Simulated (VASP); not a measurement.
Al3GaN4:

```
CELL_PARAMETERS angstrom
-2.37038 2.37038 4.74076
2.37038 -2.37038 4.74076
2.37038 2.37038 -4.74076
ATOMIC_POSITIONS crystal
Al 0.00000 0.00000 0.00000
Al 0.25000 0.75000 0.50000
Al 0.75000 0.25000 0.50000
Ga 0.50000 0.50000 0.00000
N 0.75000 0.75000 0.00000
N 0.25000 0.25000 0.00000
N 0.50000 0.00000 0.50000
N 0.00000 0.50000 0.50000
```

| Quantity | Value |
| --- | --- |
| Program | VASP 6.6.1 |
| Task | relaxation of cell and atoms |
| Functional | PBE |
| Potentials or basis | VASP PAW PBE potentials, release 64 (Al, Ga_d, N) |
| Cutoff | 600 eV |
| k mesh | 6 × 6 × 6 |
| Occupations | gaussian, width 0.1 eV |
| Spin | no spin polarisation |

At the start: pressure -40.7 GPa; volume 13.32 Å³/atom.

Question: Where does the relaxation end?

Answer: Over 8 steps the energy falls by 851.4 meV/atom and the volume is 8.77 Å³/atom (-34.1 %); space group I4/mmm (No. 139, to 0.05 Å).

The path:
```tsv
step	energy change (eV)	largest force (eV/Å)	pressure (GPa)	volume (Å³)
1	0.0000	0.4099	-40.65	106.55
2	-6.0071	0.7897	35.94	62.47
3	-6.7849	0.6612	-0.11	70.22
4	-6.7814	0.6703	2.17	69.60
5	-6.8066	0.1401	-1.95	70.74
6	-6.8068	0.1867	-1.61	70.64
7	-6.8109	0.0644	0.52	70.02
8	-6.8113	0.0014	-0.04	70.17
```

Final structure:
```yaml
crystal:
  lattice:
    - [-2.06186, 2.06186, 4.12632]
    - [2.06186, -2.06186, 4.12632]
    - [2.06186, 2.06186, -4.12632]
  atoms:
    - { symbol: Al, position: [0.00000, 0.00000, 0.00000] }
    - { symbol: Al, position: [0.25000, 0.75000, 0.50000] }
    - { symbol: Al, position: [0.75000, 0.25000, 0.50000] }
    - { symbol: Ga, position: [0.50000, 0.50000, 0.00000] }
    - { symbol: N, position: [0.75642, 0.75642, 0.00000] }
    - { symbol: N, position: [0.24358, 0.24358, 0.00000] }
    - { symbol: N, position: [0.50000, 0.00000, 0.50000] }
    - { symbol: N, position: [0.00000, 0.50000, 0.50000] }
```

Caveat: the volume moved by over 15 % at a fixed basis, so the end points are rough.

Timing: the PBE cell relaxation behind this (8 atoms in its input) took 13 min of wall time on one MPI rank of AMD EPYC 7R43 (Zen 3). Command: `mpirun -np 1 vasp_std > vasp.out`. The host was shared, so the time is rough.
